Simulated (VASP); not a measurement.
# Li (Im-3m) in VASP: a series of runs

The runs below take Li through single point, relaxation of cell and atoms, with PBE.

Everything below comes from runs of VASP 6.6.1. Logs are shortened: lines on timing, memory, paths and dates and some standing lists are left out, and cuts for length are marked.

## (1) The cell of the first run

It takes space group Im-3m (No. 229, cubic). The conventional cell has a = 3.458 Å, b = 3.458 Å, c = 3.458 Å, α = 90.00°, β = 90.00°, γ = 90.00°. Within 3.9 Å of Li (site symmetry m-3m) lie 14 Li at 2.99 to 3.46 Å.

## (2) Single point, PBE (20.68 Å³/atom)

File INCAR:

```
  PREC = Accurate
  ENCUT = 520
  EDIFF = 1E-6
  ISMEAR = -1
  SIGMA = 0.03
  LREAL = F
  LASPH = T
  NELM = 80
  ALGO = Normal
  ISIF = 2
  LWAVE = F
  LCHARG = T
  GGA = PE
  LELF = T
  LVHAR = T
  NBANDS = 8
```

File KPOINTS:

```
regular mesh
0
Gamma
  14 14 14
```

File POSCAR:

```
Li
1.0
   -1.7291318354      1.7291318354      1.7291318354
    1.7291318354     -1.7291318354      1.7291318354
    1.7291318354      1.7291318354     -1.7291318354
Li
1
Direct
    0.0000000000      0.0000000000      0.0000000000
```

Potentials or basis: VASP PAW PBE potentials, release 64 (Li_sv).

Command:

```bash
cat potpaw_PBE.64/Li_sv/POTCAR > POTCAR
mpirun -np 1 vasp_std > vasp.out
```

OUTCAR:

```text
PREC = Accurate
   ENCUT = 520
   EDIFF = 1E-6
   ISMEAR = -1
   LREAL = F
   LASPH = T
   NELM = 80
   ISIF = 2
   GGA = PE

 ion  position               nearest neighbor table
   1  0.000  0.000  0.000-

  LATTYP: Found a body centered cubic cell.
 ALAT       =     3.4582636708

  Lattice vectors:

 A1 = (  -1.7291318354,   1.7291318354,   1.7291318354)
 A2 = (   1.7291318354,  -1.7291318354,   1.7291318354)
 A3 = (   1.7291318354,   1.7291318354,  -1.7291318354)

Analysis of symmetry for initial positions (statically):
=====================================================================
 Subroutine PRICEL returns:
 Original cell was already a primitive cell.

 Routine SETGRP: Setting up the symmetry group for a
 body centered cubic supercell.

 Subroutine GETGRP returns: Found 48 space group operations
 (whereof 48 operations were pure point group operations)
 out of a pool of 48 trial point group operations.

The static configuration has the point symmetry O_h .

Analysis of symmetry for dynamics (positions and initial velocities):
=====================================================================
 Subroutine PRICEL returns:
 Original cell was already a primitive cell.

 Routine SETGRP: Setting up the symmetry group for a
 body centered cubic supercell.

 Subroutine GETGRP returns: Found 48 space group operations
 (whereof 48 operations were pure point group operations)
 out of a pool of 48 trial point group operations.

The dynamic configuration has the point symmetry O_h .

 Subroutine INISYM returns: Found 48 space group operations
 (whereof 48 operations are pure point group operations),
 and found     1 'primitive' translations

----------------------------------------------------------------------------------------

                                     Primitive cell

  volume of cell :      20.6797

  direct lattice vectors                    reciprocal lattice vectors
    -1.729131835  1.729131835  1.729131835     0.000000000  0.289162451  0.289162451
     1.729131835 -1.729131835  1.729131835     0.289162451  0.000000000  0.289162451
     1.729131835  1.729131835 -1.729131835     0.289162451  0.289162451  0.000000000

  length of vectors
     2.994944192  2.994944192  2.994944192     0.408937460  0.408937460  0.408937460

  position of ions in fractional coordinates (direct lattice)
     0.000000000  0.000000000  0.000000000

  ion indices of the primitive-cell ions
   primitive index   ion index
                 1           1

----------------------------------------------------------------------------------------

 KPOINTS: regular mesh

Automatic generation of k-mesh.
 Grid dimensions read from file:
 generate k-points for:   14   14   14

 Generating k-lattice:

  Cartesian coordinates                     Fractional coordinates (reciprocal lattice)
     0.000000000  0.020654461  0.020654461     0.071428571  0.000000000  0.000000000
     0.020654461  0.000000000  0.020654461     0.000000000  0.071428571  0.000000000
     0.020654461  0.020654461  0.000000000     0.000000000  0.000000000  0.071428571

  Length of vectors
     0.029209819  0.029209819  0.029209819

  Shift w.r.t. Gamma in fractional coordinates (k-lattice)
     0.000000000  0.000000000  0.000000000

 Subroutine IBZKPT returns following result:
 ===========================================

 Found    104 irreducible k-points:

 Following reciprocal coordinates:
            Coordinates               Weight
  0.000000  0.000000  0.000000      1.000000
  0.071429  0.000000  0.000000     12.000000
  0.142857  0.000000  0.000000     12.000000
  0.214286  0.000000  0.000000     12.000000
  0.285714  0.000000  0.000000     12.000000
  0.357143  0.000000  0.000000     12.000000
[... 16 lines left out ...]
  0.285714  0.285714  0.000000     24.000000
  0.357143  0.285714  0.000000     24.000000
 [... further k-points ...]
   k-points           NKPTS =    104   k-points in BZ     NKDIM =    104   number of bands    NBANDS=      8
   number of dos      NEDOS =    301   number of ions     NIONS =      1
   total plane-waves  NPLWV =  13824
   dimension x,y,z NGX =    24 NGY =   24 NGZ =   24
   dimension x,y,z NGXF=    48 NGYF=   48 NGZF=   48
   ions per type =               1
   NGX,Y,Z   is equivalent  to a cutoff of  13.32, 13.32, 13.32 a.u.
   NGXF,Y,Z  is equivalent  to a cutoff of  26.64, 26.64, 26.64 a.u.
 SYSTEM =  unknown system
   PREC   = accura    normal or accurate (medium, high low for compatibility)
   ISTART =      0    job   : 0-new  1-cont  2-samecut
   ICHARG =      2    charge: 1-file 2-atom 10-const
   ISPIN  =      1    spin polarized calculation?
   LNONCOLLINEAR =      F non collinear calculations
   LSORBIT =      F    spin-orbit coupling
   LASPH  =      T    aspherical Exc in radial PAW
   ENCUT  =  520.0 eV  38.22 Ry    6.18 a.u.   5.57  5.57  5.57*2*pi/ulx,y,z
   NELM   =     80;   NELMIN=  2; NELMDL= -5     # of ELM steps
   EDIFF  = 0.1E-05   stopping-criterion for ELM
   LREAL  =      F    real-space projection
   EDIFFG = 0.1E-04   stopping-criterion for IOM
   NSW    =      0    number of steps for IOM
   IBRION =     -1    ionic relax: 0-MD 1-quasi-New 2-CG
   NFREE  =      0    steps in history (QN), initial steepest desc. (CG)
   ISIF   =      2    stress and relaxation
   ISYM   =      2    0-nonsym 1-usesym 2-fastsym
   POTIM  = 0.5000    time-step for ionic-motion
   TEBEG  =    0.0;   TEEND  =   0.0 temperature during run
   PSTRESS=    0.0 pullay stress
   NELECT =       3.0000    total number of electrons
   NUPDOWN=      -1.0000    fix difference up-down
   EMIN   =  10.00;   EMAX   =-10.00  energy-range for DOS
   EFERMI =   0.00;   METHOD = LEGACY
   ISMEAR =    -1;   SIGMA  =   0.03  broadening in eV -4-tet -1-fermi 0-gaus
   EFERMI_NEDOS =   21; number of points for ismear=-14 and -15
   IALGO  =     38    algorithm
   IMIX   =      4    mixing-type and parameters
     AMIX     =   0.40;   BMIX     =  1.00
     AMIX_MAG =   1.60;   BMIX_MAG =  1.00
  volume/ion in A,a.u.               =      20.68       139.55
  Fermi-wavevector in a.u.,A,eV,Ry     =   0.860202  1.625546 10.067598  0.739948
  Thomas-Fermi vector in A             =   1.977671
   LORBIT       =      0    0 simple, 1 ext, 2 COOP (PROOUT), +10 PAW based schemes
   GGA     = PE    functional components
[... 5 lines left out ...]
 non-spin polarized calculation
  energy-cutoff  :      520.00
  volume of cell :       20.68
 maximum number of plane-waves:       586
 NGX is ok and might be reduce to    24
   NGX = 11   NGY = 11   NGZ = 11

 number of electron       2.9999994 magnetization

 Free energy of the ion-electron system (eV)
  ---------------------------------------------------
  ext. energy  EPLUGINS =         0.00000000
  ---------------------------------------------------
  free energy    TOTEN  =        -1.90355914 eV

  energy without entropy =       -1.90130220  energy(sigma->0) =       -1.90243067

 E-fermi :   0.5585     XC(G=0):  -6.9956

 val. band max:        0.5509531215   @ k =   0.2857   0.2143   0.0000
 cond. band min:       0.5807364251   @ k =  -0.3571   0.4286   0.1429
 fundamental gap:      0.0297833036
 Fermi energy:         0.5585196445

 k-point     1 :       0.0000    0.0000    0.0000
  band No.  band energies     occupation
      1     -45.9919      2.00000
      2      -2.9640      2.00000
      3      14.9670      0.00000
      4      14.9670      0.00000
      5      14.9670      0.00000
      6      19.6972      0.00000
      7      19.6974      0.00000
      8      19.6974      0.00000

 k-point     2 :       0.0714    0.0000    0.0000
  band No.  band energies     occupation
      1     -45.9911      2.00000
      2      -2.8683      2.00000
      3      14.3190      0.00000
      4      14.4978      0.00000
      5      14.8014      0.00000
      6      18.3558      0.00000
      7      18.5622      0.00000
      8      19.8511      0.00000

 k-point     3 :       0.1429    0.0000    0.0000
  band No.  band energies     occupation
      1     -45.9886      2.00000
      2      -2.5807      2.00000
      3      12.5058      0.00000
      4      13.5606      0.00000
      5      14.3431      0.00000
      6      17.2053      0.00000
      7      17.3777      0.00000
      8      19.5140      0.00000

 k-point     4 :       0.2143    0.0000    0.0000
  band No.  band energies     occupation
      1     -45.9850      2.00000
      2      -2.1012      2.00000
      3      10.2601      0.00000
      4      12.6217      0.00000
      5      13.7308      0.00000
      6      16.0688      0.00000
      7      17.0752      0.00000
      8      19.7224      0.00000

 k-point     5 :       0.2857    0.0000    0.0000
  band No.  band energies     occupation
      1     -45.9810      2.00000
      2      -1.4346      2.00000
      3       8.0703      0.00000
      4      11.8375      0.00000
      5      13.1315      0.00000
      6      15.1794      0.00000
      7      17.0695      0.00000
      8      20.3399      0.00000
[... 177 lines left out ...]
 k-point    22 :       0.3571    0.2143    0.0000
  band No.  band energies     occupation
      1     -45.9727      2.00000
      2       1.4725      0.00000
      3       3.9936      0.00000
      4       7.5867      0.00000
      5      11.1309      0.00000
      6      17.7742      0.00000
      7      19.3347      0.00000
      8      21.4438      0.00000

 k-point    23 :       0.2857    0.2857    0.0000
  band No.  band energies     occupation
      1     -45.9725      2.00000
      2       1.5502      0.00000
      3       4.2145      0.00000
      4       6.9904      0.00000
      5      11.1041      0.00000
      6      18.4275      0.00000
      7      19.2044      0.00000
      8      21.3347      0.00000

 k-point    24 :       0.3571    0.2857    0.0000
  band No.  band energies     occupation
      1     -45.9720      2.00000
      2       2.3322      0.00000
      3       3.3783      0.00000
      4       6.7186      0.00000
      5      11.0361      0.00000
      6      18.7790      0.00000
      7      19.9214      0.00000
      8      20.1256      0.00000

 [... further k-points ...]
[... 5 lines left out ...]
  --------------------------------------------------------------------------------------
  -------------------------------------------------------------------------------------
  Total       -0.0415255     -0.0415255     -0.0415255      0.0000000      0.0000000      0.0000000
  in kB       -3.2172247     -3.2172247     -3.2172247      0.0000000      0.0000000      0.0000000
  external PRESSURE =      -3.2172247 kB  Pullay stress =       0.0000000 kB

 VOLUME and BASIS-vectors are now :
 -----------------------------------------------------------------------------
  energy-cutoff  :      520.00
  volume of cell :       20.68
      direct lattice vectors                 reciprocal lattice vectors
    -1.729131835  1.729131835  1.729131835     0.000000000  0.289162451  0.289162451
     1.729131835 -1.729131835  1.729131835     0.289162451  0.000000000  0.289162451
     1.729131835  1.729131835 -1.729131835     0.289162451  0.289162451  0.000000000

 POSITION                                       TOTAL-FORCE (eV/Angst)
 -----------------------------------------------------------------------------------
      0.00000      0.00000      0.00000         0.000000     -0.000000      0.000000
 -----------------------------------------------------------------------------------
    total drift:                               -0.000000      0.000000     -0.000000

  FREE ENERGIE OF THE ION-ELECTRON SYSTEM (eV)
  ---------------------------------------------------
  free  energy   TOTEN  =        -1.9035591395 eV

  energy  without entropy=       -1.9013022021  energy(sigma->0) =       -1.90243067
```

It took 20 s on 1 thread of Intel Xeon 8259CL, shared host; peak memory 0.14 GiB.

Results:

| Item | Value |
| --- | --- |
| Free energy | -1.9036 eV |
| Band gap on the k mesh | zero (an odd number of electrons rules out a gap without spin polarisation) |

Caveat: the cutoff is under 1.25 times the usual one of these potentials, so pressure, stress and relaxed cells hold a basis-set (Pulay) error.

## (3) Single point, PBE (21.09 Å³/atom)

This run uses another cell than the first one, of 21.09 Å³/atom.

File INCAR:

```
SYSTEM = Li
PREC = Accurate
ENCUT = 520
EDIFF = 1E-6
ISMEAR = -1
SIGMA = 0.03
LREAL = .False.
LASPH = .True.
NELM = 100
ALGO = Normal
ISIF = 2
LWAVE = .False.
LCHARG = .False.
GGA = PE
NBANDS = 8
```

File KPOINTS:

```
regular mesh
0
Gamma
  14 14 14
  0 0 0
```

File POSCAR:

```
Li
1.0
   -1.7403602788      1.7403602788      1.7403602788
    1.7403602788     -1.7403602788      1.7403602788
    1.7403602788      1.7403602788     -1.7403602788
Li
1
Direct
    0.0000000000      0.0000000000      0.0000000000
```

Potentials or basis: VASP PAW PBE potentials, release 64 (Li_sv).

Command:

```bash
cat potpaw_PBE.64/Li_sv/POTCAR > POTCAR
mpirun -np 1 vasp_std > vasp.out
```

OUTCAR:

```text
SYSTEM = Li
   PREC = Accurate
   ENCUT = 520
   EDIFF = 1E-6
   ISMEAR = -1
   LREAL = .False.
   LASPH = .True.
   NELM = 100
   ISIF = 2
   GGA = PE

 ion  position               nearest neighbor table
   1  0.000  0.000  0.000-

  LATTYP: Found a body centered cubic cell.
 ALAT       =     3.4807205576

  Lattice vectors:

 A1 = (  -1.7403602788,   1.7403602788,   1.7403602788)
 A2 = (   1.7403602788,  -1.7403602788,   1.7403602788)
 A3 = (   1.7403602788,   1.7403602788,  -1.7403602788)

Analysis of symmetry for initial positions (statically):
=====================================================================
 Subroutine PRICEL returns:
 Original cell was already a primitive cell.

 Routine SETGRP: Setting up the symmetry group for a
 body centered cubic supercell.

 Subroutine GETGRP returns: Found 48 space group operations
 (whereof 48 operations were pure point group operations)
 out of a pool of 48 trial point group operations.

The static configuration has the point symmetry O_h .

Analysis of symmetry for dynamics (positions and initial velocities):
=====================================================================
 Subroutine PRICEL returns:
 Original cell was already a primitive cell.

 Routine SETGRP: Setting up the symmetry group for a
 body centered cubic supercell.

 Subroutine GETGRP returns: Found 48 space group operations
 (whereof 48 operations were pure point group operations)
 out of a pool of 48 trial point group operations.

The dynamic configuration has the point symmetry O_h .

 Subroutine INISYM returns: Found 48 space group operations
 (whereof 48 operations are pure point group operations),
 and found     1 'primitive' translations

----------------------------------------------------------------------------------------

                                     Primitive cell

  volume of cell :      21.0852
[... 96 lines left out ...]
   TEBEG  =    0.0;   TEEND  =   0.0 temperature during run
   PSTRESS=    0.0 pullay stress
   NELECT =       3.0000    total number of electrons
   NUPDOWN=      -1.0000    fix difference up-down
   EMIN   =  10.00;   EMAX   =-10.00  energy-range for DOS
   EFERMI =   0.00;   METHOD = LEGACY
   ISMEAR =    -1;   SIGMA  =   0.03  broadening in eV -4-tet -1-fermi 0-gaus
   EFERMI_NEDOS =   21; number of points for ismear=-14 and -15
   IALGO  =     38    algorithm
   IMIX   =      4    mixing-type and parameters
     AMIX     =   0.40;   BMIX     =  1.00
     AMIX_MAG =   1.60;   BMIX_MAG =  1.00
  volume/ion in A,a.u.               =      21.09       142.29
  Fermi-wavevector in a.u.,A,eV,Ry     =   0.854652  1.615059  9.938109  0.730430
  Thomas-Fermi vector in A             =   1.971281
   LORBIT       =      0    0 simple, 1 ext, 2 COOP (PROOUT), +10 PAW based schemes
   GGA     = PE    functional components
[... 5 lines left out ...]
 non-spin polarized calculation
  energy-cutoff  :      520.00
  volume of cell :       21.09
 maximum number of plane-waves:       586
   NGX = 11   NGY = 11   NGZ = 11

 number of electron       2.9999990 magnetization

 Free energy of the ion-electron system (eV)
  ---------------------------------------------------
  ext. energy  EPLUGINS =         0.00000000
  ---------------------------------------------------
  free energy    TOTEN  =        -1.90269607 eV

  energy without entropy =       -1.90043455  energy(sigma->0) =       -1.90156531

 E-fermi :   0.5046     XC(G=0):  -6.9489

 val. band max:        0.4969965424   @ k =   0.2857   0.2143  -0.0000
 cond. band min:       0.5258475831   @ k =  -0.3571   0.4286   0.1429
 fundamental gap:      0.0288510408
 Fermi energy:         0.5046497546

 k-point     1 :       0.0000    0.0000    0.0000
  band No.  band energies     occupation
      1     -46.0782      2.00000
      2      -2.9908      2.00000
      3      14.7150      0.00000
      4      14.7150      0.00000
      5      14.7150      0.00000
      6      19.4061      0.00000
      7      19.4062      0.00000
      8      19.4062      0.00000
[... 243 lines left out ...]
 k-point    24 :       0.3571    0.2857   -0.0000
  band No.  band energies     occupation
      1     -46.0598      2.00000
      2       2.2638      0.00000
      3       3.2940      0.00000
      4       6.5580      0.00000
      5      10.8386      0.00000
      6      18.4916      0.00000
      7      19.6004      0.00000
      8      19.8267      0.00000

 [... further k-points ...]
[... 5 lines left out ...]
  --------------------------------------------------------------------------------------
  -------------------------------------------------------------------------------------
  Total       -0.0739672     -0.0739672     -0.0739672      0.0000000     -0.0000000      0.0000000
  in kB       -5.6204627     -5.6204627     -5.6204627      0.0000000     -0.0000000      0.0000000
  external PRESSURE =      -5.6204627 kB  Pullay stress =       0.0000000 kB

 VOLUME and BASIS-vectors are now :
 -----------------------------------------------------------------------------
  energy-cutoff  :      520.00
  volume of cell :       21.09
      direct lattice vectors                 reciprocal lattice vectors
    -1.740360279  1.740360279  1.740360279     0.000000000  0.287296835  0.287296835
     1.740360279 -1.740360279  1.740360279     0.287296835  0.000000000  0.287296835
     1.740360279  1.740360279 -1.740360279     0.287296835  0.287296835  0.000000000

 POSITION                                       TOTAL-FORCE (eV/Angst)
 -----------------------------------------------------------------------------------
      0.00000      0.00000      0.00000        -0.000000     -0.000000      0.000000
 -----------------------------------------------------------------------------------
    total drift:                                0.000000      0.000000     -0.000000

  FREE ENERGIE OF THE ION-ELECTRON SYSTEM (eV)
  ---------------------------------------------------
  free  energy   TOTEN  =        -1.9026960723 eV

  energy  without entropy=       -1.9004345508  energy(sigma->0) =       -1.90156531
```

Wall time 20 s (1 thread of Intel Xeon 8259CL, shared host); peak memory 0.14 GiB.

Results:

```yaml
Free_energy: -1.9027 eV
Band_gap_on_the_k_mesh: zero (an odd number of electrons rules out a gap without spin polarisation)
```

Levels at points of the mesh, in eV from the Fermi level:
| k point | band 1 | band 2 | band 3 | band 4 | band 5 | band 6 |
| --- | --- | --- | --- | --- | --- | --- |
| (0.00, 0.00, 0.00) | -46.58 | -3.50 | 14.21 | 14.21 | 14.21 | 18.90 |
| (0.50, 0.00, 0.00) | -46.57 | 0.27 | 3.14 | 10.09 | 11.54 | 13.31 |
| (0.50, 0.50, 0.50) | -46.56 | 5.39 | 5.39 | 5.39 | 7.61 | 7.61 |

Caveat: the cutoff is under 1.25 times the usual one of these potentials, so pressure, stress and relaxed cells hold a basis-set (Pulay) error.

## (4) Single point, PBE

This run uses another cell than the first one, of 21.09 Å³/atom.

INCAR: that of step 3 with these lines changed.

```diff
@@ -8,3 +8,3 @@
 LASPH = .True.
-NELM = 100
+NELM = 80
 ALGO = Normal
```

File KPOINTS:

```
Automatic mesh
0
Gamma
  14 14 14
  0.5 0.5 0.5
```

POSCAR is that of step 3.

Command:

```bash
cat potpaw_PBE.64/Li_sv/POTCAR > POTCAR
mpirun -np 1 vasp_std > vasp.out
```

Run time: 18 s. Hardware: 1 thread of Intel Xeon 8259CL, shared host; peak memory 0.13 GiB.

It converged, with:

* Free energy: -1.9052 eV
* Band gap on the k mesh: zero (an odd number of electrons rules out a gap without spin polarisation)

Levels at points of the mesh, in eV from the Fermi level:
| k point | band 1 | band 2 | band 3 | band 4 |
| --- | --- | --- | --- | --- |
| (0.04, 0.04, 0.04) | -46.66 | -3.43 | 13.27 | 13.61 |

Caveat: the cutoff is under 1.25 times the usual one of these potentials, so pressure, stress and relaxed cells hold a basis-set (Pulay) error.

[end of part 1 of 2]

The gap in the log of VASP goes by the Fermi energy; the results here count the filled bands.